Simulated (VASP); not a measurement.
# Zr: single point with PBEsol

The system is Zr.

```
Zr
1.0
     3.34512    0.00000    0.00000
    -1.67256    2.79899    0.00000
     0.00000    0.00000    5.14700
Zr
2
Direct
  0.33333 0.66667 0.25000
  0.66667 0.33333 0.75000
```

This cell differs from its parent crystal: strain +0.0350 x Voigt [1, 0, 0, 0, 0, 0].

```json
{"Program": "VASP 6.6.1", "Task": "single point", "Functional": "PBEsol", "Potentials or basis": "VASP PAW PBE potentials, release 64 (Zr_sv)", "Cutoff": "520 eV", "k mesh": "18 × 18 × 10", "Occupations": "gaussian, width 0.15 eV", "Spin": "no spin polarisation"}
```

- Pressure: -6.0 GPa
- Largest force: 0.068 eV/Å
- Band gap on the k mesh: zero (bands 12 and 13 overlap by 1.36 eV)

Forces on the atoms (eV/Å):
```
Zr   0.000 -0.068  0.000
Zr   0.000  0.068  0.000
```

Stress tensor (GPa, compression positive):
```
-7.87  0.00  0.00
 0.00 -5.19  0.00
 0.00  0.00 -5.05
```

Levels at points of the mesh, in eV from the Fermi level:
| k point | band 8 | band 9 | band 10 | band 11 | band 12 | band 13 | band 14 | band 15 | band 16 | band 17 |
| --- | --- | --- | --- | --- | --- | --- | --- | --- | --- | --- |
| (0.00, 0.00, 0.00) | -26.37 | -5.60 | -2.94 | 0.56 | 1.10 | 1.13 | 1.20 | 1.28 | 1.77 | 1.88 |
| (0.50, 0.00, 0.00) | -26.46 | -2.49 | -2.44 | -2.02 | -0.39 | 0.50 | 0.84 | 1.41 | 4.55 | 4.97 |
| (0.00, 0.50, 0.00) | -26.51 | -2.47 | -2.45 | -2.02 | -0.19 | 0.22 | 0.87 | 1.65 | 4.69 | 5.11 |
| (0.00, 0.00, 0.50) | -26.44 | -3.90 | -3.90 | 0.12 | 0.12 | 0.47 | 0.47 | 0.93 | 0.93 | 3.73 |
| (0.50, 0.00, 0.50) | -26.57 | -2.78 | -2.78 | -0.95 | -0.95 | 1.44 | 1.44 | 2.16 | 2.16 | 4.75 |
| (0.00, 0.50, 0.50) | -26.60 | -2.75 | -2.75 | -0.93 | -0.93 | 1.64 | 1.64 | 1.90 | 1.90 | 4.93 |

It took 5.5 min on 1 thread of Intel(R) Xeon(R) 6975P-C (Granite Rapids), on a shared host, peak memory 0.48 GiB.

Caveat: the cell differs from its parent crystal (strain +0.0350 x Voigt [1, 0, 0, 0, 0, 0]); the cell stands under tension; the PAW data sets were made with another functional, which shifts forces and pressure a little.
